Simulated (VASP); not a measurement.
Input of a VASP 6.6.1 run:

The input POSCAR:

```
C
1.0
    0.0000000000      1.5481131776      1.5481131776
    1.5481131776      0.0000000000      1.5481131776
    1.5481131776      1.5481131776      0.0000000000
C
1
Direct
    0.0000000000      0.0000000000      0.0000000000
```

INCAR.step1

```
ALGO     = Normal         # electronic algorithm
EDIFF    = 1E-5           # SCF threshold, eV
ENCUT    = 520            # plane-wave cutoff, eV
GGA      = PE             # functional
ISIF     = 2              # what is computed and relaxed
ISMEAR   = -1             # smearing method
LASPH    = T              # aspherical terms in the spheres
LCHARG   = F              # write CHGCAR
LREAL    = F              # projectors in reciprocal space
LWAVE    = T              # write WAVECAR
NBANDS   = 8              # bands
NELM     = 60             # most SCF steps
PREC     = Accurate       # precision mode
SIGMA    = 0.1            # smearing width, eV
```

File INCAR.step2:

```
AEXX     = 0.25           # exact-exchange fraction
ALGO     = Normal         # electronic algorithm
EDIFF    = 1E-7           # SCF threshold, eV
ENCUT    = 520            # plane-wave cutoff, eV
ISIF     = 2              # what is computed and relaxed
ISMEAR   = -1             # smearing method
ISTART   = 1            
LASPH    = T              # aspherical terms in the spheres
LCHARG   = F              # write CHGCAR
LHFCALC  = T              # exact exchange
LMIXTAU  = T            
LREAL    = F              # projectors in reciprocal space
LWAVE    = F              # write WAVECAR
METAGGA  = R2SCAN         # meta-GGA
NBANDS   = 8              # bands
NELM     = 60             # most SCF steps
PREC     = Accurate       # precision mode
PRECFOCK = Normal       
SIGMA    = 0.1            # smearing width, eV
```

The input KPOINTS:

```
k-points
0
Gamma
  9 9 9
```

Potentials or basis: VASP PAW PBE potentials, release 64 (C).

The run is started by

```sh
$ cat potpaw_PBE.64/C/POTCAR > POTCAR
$ cp INCAR.step1 INCAR
$ mpirun -np 1 vasp_std > vasp.out
$ cp INCAR.step2 INCAR
$ mpirun -np 1 vasp_std > vasp.out
```

Task: Estimate the pressure.

Result: -5.0 GPa.

Task: Predict the band gap on the k mesh.

Result: Zero (bands 2 and 3 overlap by 13.95 eV).

Caveat: the k points lie up to 0.39 Å⁻¹ apart, too coarse for converged energies and pressures of a metal; the PAW data sets were made with another functional, which shifts forces and pressure a little.

The r2SCAN0 single point behind this needed 4.4 min (wall time) on one MPI rank of Intel Xeon Platinum 8559C (Emerald Rapids). The host was shared with other jobs.
